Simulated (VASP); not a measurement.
# V (Im-3m) in VASP: notebook

Runs on V. Level: PBE. Tasks: single point.

All numbers are computed with VASP 6.6.1; they aren't measurements. Logs are shortened: lines on timing, memory, paths and dates and some standing lists are left out, and cuts for length are marked.

## 1. The cell of the first run

Symmetry: Im-3m, No. 229, cubic system. The conventional cell has a = 2.937 Å, b = 2.937 Å, c = 2.937 Å, α = 90.00°, β = 90.00°, γ = 90.00°. V (site symmetry m-3m) has 14 V at 2.54 to 2.94 Å within 3.4 Å.

## 2. Single point, PBE, collinear spin, ferromagnetic start (12.67 Å³/atom)

File INCAR:

```
PREC = Accurate ; ENCUT = 520
EDIFF = 1E-6 ; ISMEAR = -1
SIGMA = 0.05 ; LREAL = F
LASPH = T ; NELM = 150
ALGO = Normal ; ISIF = 2
LWAVE = F ; LCHARG = F
ISPIN = 2 ; MAGMOM = 1.5
LORBIT = 11 ; LMAXMIX = 4
GGA = PE ; NBANDS = 16
```

File KPOINTS:

```
Automatic mesh
0
Gamma
  16 16 16
```

File POSCAR:

```
V
1.0
   -1.4685292584      1.4685292584      1.4685292584
    1.4685292584     -1.4685292584      1.4685292584
    1.4685292584      1.4685292584     -1.4685292584
V
1
Direct
    0.0000000000      0.0000000000      0.0000000000
```

Potentials or basis: VASP PAW PBE potentials, release 64 (V_sv).

Run with:

```bash
> cat potpaw_PBE.64/V_sv/POTCAR > POTCAR
> mpirun -np 1 vasp_std > vasp.out
```

OUTCAR:

```text
PREC = Accurate
   ENCUT = 520
   EDIFF = 1E-6
   ISMEAR = -1
   LREAL = F
   LASPH = T
   NELM = 150
   ISIF = 2
   ISPIN = 2
   LORBIT = 11
   GGA = PE

 ion  position               nearest neighbor table
   1  0.000  0.000  0.000-

  LATTYP: Found a body centered cubic cell.
 ALAT       =     2.9370585168

  Lattice vectors:

 A1 = (  -1.4685292584,   1.4685292584,   1.4685292584)
 A2 = (   1.4685292584,  -1.4685292584,   1.4685292584)
 A3 = (   1.4685292584,   1.4685292584,  -1.4685292584)

Analysis of symmetry for initial positions (statically):
=====================================================================
 Subroutine PRICEL returns:
 Original cell was already a primitive cell.

 Routine SETGRP: Setting up the symmetry group for a
 body centered cubic supercell.

 Subroutine GETGRP returns: Found 48 space group operations
 (whereof 48 operations were pure point group operations)
 out of a pool of 48 trial point group operations.

The static configuration has the point symmetry O_h .

Analysis of symmetry for dynamics (positions and initial velocities):
=====================================================================
 Subroutine PRICEL returns:
 Original cell was already a primitive cell.

 Routine SETGRP: Setting up the symmetry group for a
 body centered cubic supercell.

 Subroutine GETGRP returns: Found 48 space group operations
 (whereof 48 operations were pure point group operations)
 out of a pool of 48 trial point group operations.

The dynamic configuration has the point symmetry O_h .

Analysis of structural, dynamic, and magnetic symmetry:
=====================================================================
 Subroutine PRICEL returns:
 Original cell was already a primitive cell.

 Routine SETGRP: Setting up the symmetry group for a
 body centered cubic supercell.

 Subroutine GETGRP returns: Found 48 space group operations
 (whereof 48 operations were pure point group operations)
 out of a pool of 48 trial point group operations.

The overall configuration has the point symmetry O_h .

 Subroutine INISYM returns: Found 48 space group operations
 (whereof 48 operations are pure point group operations),
 and found     1 'primitive' translations

----------------------------------------------------------------------------------------

                                     Primitive cell

  volume of cell :      12.6680

  direct lattice vectors                    reciprocal lattice vectors
    -1.468529258  1.468529258  1.468529258     0.000000000  0.340476703  0.340476703
     1.468529258 -1.468529258  1.468529258     0.340476703  0.000000000  0.340476703
     1.468529258  1.468529258 -1.468529258     0.340476703  0.340476703  0.000000000

  length of vectors
     2.543567288  2.543567288  2.543567288     0.481506771  0.481506771  0.481506771

  position of ions in fractional coordinates (direct lattice)
     0.000000000  0.000000000  0.000000000

  ion indices of the primitive-cell ions
   primitive index   ion index
                 1           1

----------------------------------------------------------------------------------------

 KPOINTS: Automatic mesh

Automatic generation of k-mesh.
 Grid dimensions read from file:
 generate k-points for:   16   16   16

 Generating k-lattice:

  Cartesian coordinates                     Fractional coordinates (reciprocal lattice)
     0.000000000  0.021279794  0.021279794     0.062500000  0.000000000  0.000000000
     0.021279794  0.000000000  0.021279794     0.000000000  0.062500000  0.000000000
     0.021279794  0.021279794  0.000000000     0.000000000  0.000000000  0.062500000

  Length of vectors
     0.030094173  0.030094173  0.030094173

  Shift w.r.t. Gamma in fractional coordinates (k-lattice)
     0.000000000  0.000000000  0.000000000

 Subroutine IBZKPT returns following result:
 ===========================================

 Found    145 irreducible k-points:

 Following reciprocal coordinates:
            Coordinates               Weight
  0.000000  0.000000  0.000000      1.000000
  0.062500  0.000000  0.000000     12.000000
  0.125000  0.000000  0.000000     12.000000
  0.187500  0.000000  0.000000     12.000000
  0.250000  0.000000  0.000000     12.000000
  0.312500  0.000000  0.000000     12.000000
[... 16 lines left out ...]
  0.187500  0.187500  0.000000     24.000000
  0.250000  0.187500  0.000000     48.000000
 [... further k-points ...]
   k-points           NKPTS =    145   k-points in BZ     NKDIM =    145   number of bands    NBANDS=     16
   number of dos      NEDOS =    301   number of ions     NIONS =      1
   total plane-waves  NPLWV =   8000
   dimension x,y,z NGX =    20 NGY =   20 NGZ =   20
   dimension x,y,z NGXF=    40 NGYF=   40 NGZF=   40
   ions per type =               1
   NGX,Y,Z   is equivalent  to a cutoff of  13.07, 13.07, 13.07 a.u.
   NGXF,Y,Z  is equivalent  to a cutoff of  26.14, 26.14, 26.14 a.u.
 SYSTEM =  unknown system
   PREC   = accura    normal or accurate (medium, high low for compatibility)
   ISTART =      0    job   : 0-new  1-cont  2-samecut
   ICHARG =      2    charge: 1-file 2-atom 10-const
   ISPIN  =      2    spin polarized calculation?
   LNONCOLLINEAR =      F non collinear calculations
   LSORBIT =      F    spin-orbit coupling
   LASPH  =      T    aspherical Exc in radial PAW
   ENCUT  =  520.0 eV  38.22 Ry    6.18 a.u.   4.73  4.73  4.73*2*pi/ulx,y,z
   NELM   =    150;   NELMIN=  2; NELMDL= -5     # of ELM steps
   EDIFF  = 0.1E-05   stopping-criterion for ELM
   LREAL  =      F    real-space projection
[... 7 lines left out ...]
   TEBEG  =    0.0;   TEEND  =   0.0 temperature during run
   PSTRESS=    0.0 pullay stress
   NELECT =      13.0000    total number of electrons
   NUPDOWN=      -1.0000    fix difference up-down
   EMIN   =  10.00;   EMAX   =-10.00  energy-range for DOS
   EFERMI =   0.00;   METHOD = LEGACY
   ISMEAR =    -1;   SIGMA  =   0.05  broadening in eV -4-tet -1-fermi 0-gaus
   EFERMI_NEDOS =   21; number of points for ismear=-14 and -15
   IALGO  =     38    algorithm
   IMIX   =      4    mixing-type and parameters
     AMIX     =   0.40;   BMIX     =  1.00
     AMIX_MAG =   1.60;   BMIX_MAG =  1.00
  volume/ion in A,a.u.               =      12.67        85.49
  Fermi-wavevector in a.u.,A,eV,Ry     =   1.651277  3.120462 37.099234  2.726717
  Thomas-Fermi vector in A             =   2.740084
   LORBIT       =     11    0 simple, 1 ext, 2 COOP (PROOUT), +10 PAW based schemes
   GGA     = PE    functional components
   LHFCALC =     F    Hartree Fock is set to
   AEXX    =    0.0000 exact exchange contribution
   IVDW    =     0    specifies the selected vdW correction
   LEPSILON=     F    determine dielectric tensor
   LRPA    =     F    only Hartree local field effects (RPA)
 spin polarized calculation
  energy-cutoff  :      520.00
  volume of cell :       12.67
 maximum number of plane-waves:       370
   NGX =  9   NGY =  9   NGZ =  9

 number of electron      13.0000010 magnetization       0.0003918

 Free energy of the ion-electron system (eV)
  ---------------------------------------------------
  ext. energy  EPLUGINS =         0.00000000
  ---------------------------------------------------
  free energy    TOTEN  =        -8.96559207 eV

  energy without entropy =       -8.95035130  energy(sigma->0) =       -8.95797168

 E-fermi :  10.5022     XC(G=0): -13.2405

 val. band max:       10.4969206298   @ k =   0.1250   0.0625   0.0000
 cond. band min:      10.5317941806   @ k =  -0.4375  -0.4375   0.1875
 fundamental gap:      0.0348735508
 Fermi energy:        10.5022456821

 spin component 1

 k-point     1 :       0.0000    0.0000    0.0000
  band No.  band energies     occupation
      1     -53.1571      1.00000
      2     -26.3483      1.00000
      3     -26.3483      1.00000
      4     -26.3483      1.00000
      5       3.7821      1.00000
      6      10.9167      0.00025
[... 8 lines left out ...]
     15      39.0701      0.00000
     16      43.8582      0.00000

 k-point     2 :       0.0625    0.0000    0.0000
  band No.  band energies     occupation
      1     -53.1477      1.00000
      2     -26.3919      1.00000
      3     -26.3614      1.00000
      4     -26.3487      1.00000
      5       3.9494      1.00000
      6      10.8428      0.00110
[... 8 lines left out ...]
     15      39.3680      0.00000
     16      42.2161      0.00000
[... 387 lines left out ...]
      5       7.1795      1.00000
      6       9.6727      1.00000
[... 8 lines left out ...]
     15      38.6086      0.00000
     16      42.1356      0.00000

 k-point    24 :       0.2500    0.1875    0.0000
  band No.  band energies     occupation
      1     -52.9350      1.00000
      2     -27.1986      1.00000
      3     -26.6919      1.00000
      4     -26.4401      1.00000
      5       7.7593      1.00000
      6       9.4345      1.00000
[... 8 lines left out ...]
     15      38.7514      0.00000
     16      42.8200      0.00000

 [... further k-points ...]

 spin component 2

 k-point     1 :       0.0000    0.0000    0.0000
  band No.  band energies     occupation
      1     -53.1568      1.00000
      2     -26.3480      1.00000
      3     -26.3480      1.00000
      4     -26.3480      1.00000
      5       3.7825      1.00000
      6      10.9170      0.00025
[... 8 lines left out ...]
     15      39.0703      0.00000
     16      43.8587      0.00000

 k-point     2 :       0.0625    0.0000    0.0000
  band No.  band energies     occupation
      1     -53.1474      1.00000
      2     -26.3916      1.00000
      3     -26.3611      1.00000
      4     -26.3484      1.00000
      5       3.9497      1.00000
      6      10.8431      0.00109
[... 8 lines left out ...]
     15      39.3682      0.00000
     16      42.2165      0.00000
[... 387 lines left out ...]
      5       7.1799      1.00000
      6       9.6730      1.00000
[... 8 lines left out ...]
     15      38.6089      0.00000
     16      42.1360      0.00000

 k-point    24 :       0.2500    0.1875    0.0000
  band No.  band energies     occupation
      1     -52.9346      1.00000
      2     -27.1983      1.00000
      3     -26.6916      1.00000
      4     -26.4398      1.00000
      5       7.7597      1.00000
      6       9.4348      1.00000
[... 8 lines left out ...]
     15      38.7517      0.00000
     16      42.8203      0.00000

 [... further k-points ...]

------------------------ aborting loop because EDIFF is reached ----------------------------------------

  FORCE on cell =-STRESS in cart. coord.  units (eV):
  Direction    XX          YY          ZZ          XY          YZ          ZX
  --------------------------------------------------------------------------------------
  -------------------------------------------------------------------------------------
  Total        1.0046666      1.0046666      1.0046666     -0.0000000     -0.0000000      0.0000000
  in kB      127.0646519    127.0646519    127.0646519     -0.0000000     -0.0000000      0.0000000
  external PRESSURE =     127.0646519 kB  Pullay stress =       0.0000000 kB

 VOLUME and BASIS-vectors are now :
 -----------------------------------------------------------------------------
  energy-cutoff  :      520.00
  volume of cell :       12.67
      direct lattice vectors                 reciprocal lattice vectors
    -1.468529258  1.468529258  1.468529258     0.000000000  0.340476703  0.340476703
     1.468529258 -1.468529258  1.468529258     0.340476703  0.000000000  0.340476703
     1.468529258  1.468529258 -1.468529258     0.340476703  0.340476703  0.000000000

 POSITION                                       TOTAL-FORCE (eV/Angst)
 -----------------------------------------------------------------------------------
      0.00000      0.00000      0.00000        -0.000000      0.000000      0.000000
 -----------------------------------------------------------------------------------
    total drift:                                0.000000     -0.000000      0.000000

  FREE ENERGIE OF THE ION-ELECTRON SYSTEM (eV)
  ---------------------------------------------------
  free  energy   TOTEN  =        -8.9655920675 eV

  energy  without entropy=       -8.9503512959  energy(sigma->0) =       -8.95797168

 total charge

# of ion       s       p       d       tot
------------------------------------------
    1        2.360   6.242   3.163  11.765

 magnetization (x)

# of ion       s       p       d       tot
------------------------------------------
    1        0.000   0.000   0.000   0.000
```

Wall time 37 s (1 thread of AMD EPYC 7R13, shared host); peak memory 0.16 GiB.

What came out:

```
Free energy                                           : -8.9656 eV
Pressure                                              : 12.7 GPa
Net moment                                            : 0.00 μB per cell
Valence electrons inside the program's atomic spheres : V 11.77
```

Caveat: the cell stands under pressure; the moments typed at the start vanished in this run.

## 3. Single point, PBE, collinear spin, ferromagnetic start (13.07 Å³/atom)

This run uses another cell than the first one, of 13.07 Å³/atom.

File INCAR:

```
  ALGO = Normal
  EDIFF = 1E-6
  ENCUT = 520
  GGA = PE
  ISIF = 2
  ISMEAR = -1
  ISPIN = 2
  LASPH = T
  LCHARG = F
  LMAXMIX = 4
  LORBIT = 11
  LREAL = F
  LWAVE = F
  MAGMOM = 1.5
  NBANDS = 16
  NELM = 150
  PREC = Accurate
  SIGMA = 0.05
```

File KPOINTS:

```
k-points
0
Gamma
  16 16 16
```

File POSCAR:

```
V
1.0
   -1.4837255719      1.4837255719      1.4837255719
    1.4837255719     -1.4837255719      1.4837255719
    1.4837255719      1.4837255719     -1.4837255719
V
1
Direct
    0.0000000000      0.0000000000      0.0000000000
```

Potentials or basis: VASP PAW PBE potentials, release 64 (V_sv).

Run with:

```bash
> cat potpaw_PBE.64/V_sv/POTCAR > POTCAR
> mpirun -np 1 vasp_std > vasp.out
```

It took 36 s on 1 thread of AMD EPYC 7R13, shared host; peak memory 0.17 GiB.

The run converged. Its results:

| Property | Result |
| --- | --- |
| Free energy | -8.9889 eV |
| Pressure | 6.1 GPa |
| Net moment | 0.00 μB per cell |
| Valence electrons inside the program's atomic spheres | V 11.71 |

Levels at points of the mesh, in eV from the Fermi level:
Spin up:
```csv
k point,band 4,band 5,band 6,band 7,band 8,band 9,band 10,band 11
"(0.00, 0.00, 0.00)",-36.94,-6.66,0.41,0.41,0.41,2.50,2.50,20.72
"(0.50, 0.00, 0.00)",-36.95,-3.28,-1.19,1.75,2.51,2.88,4.27,10.55
"(0.50, 0.50, 0.50)",-37.61,-3.14,-3.14,3.86,3.86,3.86,10.49,10.49
```
Spin down:
| k point | band 3 | band 4 | band 5 | band 6 | band 7 | band 8 | band 9 | band 10 | band 11 | band 12 |
| --- | --- | --- | --- | --- | --- | --- | --- | --- | --- | --- |
| (0.00, 0.00, 0.00) | -36.94 | -36.94 | -6.65 | 0.41 | 0.41 | 0.41 | 2.50 | 2.50 | 20.72 | 20.72 |
| (0.50, 0.00, 0.00) | -37.25 | -36.95 | -3.28 | -1.19 | 1.75 | 2.51 | 2.88 | 4.28 | 10.55 | 16.11 |
| (0.50, 0.50, 0.50) | -37.61 | -37.61 | -3.14 | -3.14 | 3.86 | 3.86 | 3.86 | 10.49 | 10.49 | 10.49 |

Caveat: the cell stands under pressure; the moments typed at the start vanished in this run.

## 4. Single point, PBE, collinear spin, ferromagnetic start (13.87 Å³/atom)

This run uses another cell than the first one, of 13.87 Å³/atom.

File INCAR:

```
ALGO = Normal
EDIFF = 1E-6
ENCUT = 520
GGA = PE
ISIF = 2
ISMEAR = -1
ISPIN = 2
LASPH = True
LCHARG = True
LELF = True
LMAXMIX = 4
LORBIT = 11
LREAL = False
LVHAR = True
LWAVE = False
MAGMOM = 1.5
NBANDS = 16
NELM = 150
PREC = Accurate
SIGMA = 0.05
```

KPOINTS is that of step 3.

File POSCAR:

```
V
1.0
   -1.5137079038      1.5137079038      1.5137079038
    1.5137079038     -1.5137079038      1.5137079038
    1.5137079038      1.5137079038     -1.5137079038
V
1
Direct
    0.0000000000      0.0000000000      0.0000000000
```

Run with:

```bash
> cat potpaw_PBE.64/V_sv/POTCAR > POTCAR
> mpirun -np 1 vasp_std > vasp.out
```

Run time: 45 s. Hardware: 1 thread of AMD EPYC 7R13, shared host; peak memory 0.17 GiB.

It converged, with:

```yaml
Free_energy: -8.9912 eV
Pressure: -4.8 GPa
Net_moment: 0.00 μB per cell
Valence_electrons_inside_the_program's_atomic_spheres: V 11.60
```

Levels at points of the mesh, in eV from the Fermi level:
Spin up:
```csv
k point,band 4,band 5,band 6,band 7,band 8,band 9
"(0.00, 0.00, 0.00)",-37.11,-6.52,0.40,0.40,0.40,2.34
"(0.50, 0.00, 0.00)",-37.11,-3.07,-1.07,1.54,2.33,2.68
"(0.50, 0.50, 0.50)",-37.67,-2.86,-2.86,3.58,3.58,3.58
```
Spin down:
| k point | band 4 | band 5 | band 6 | band 7 | band 8 | band 9 |
| --- | --- | --- | --- | --- | --- | --- |
| (0.00, 0.00, 0.00) | -37.11 | -6.52 | 0.40 | 0.40 | 0.40 | 2.34 |
| (0.50, 0.00, 0.00) | -37.11 | -3.07 | -1.07 | 1.54 | 2.33 | 2.68 |
| (0.50, 0.50, 0.50) | -37.67 | -2.86 | -2.86 | 3.58 | 3.58 | 3.58 |

Caveat: the cell stands under tension; the moments typed at the start vanished in this run.

[end of part 1 of 2]
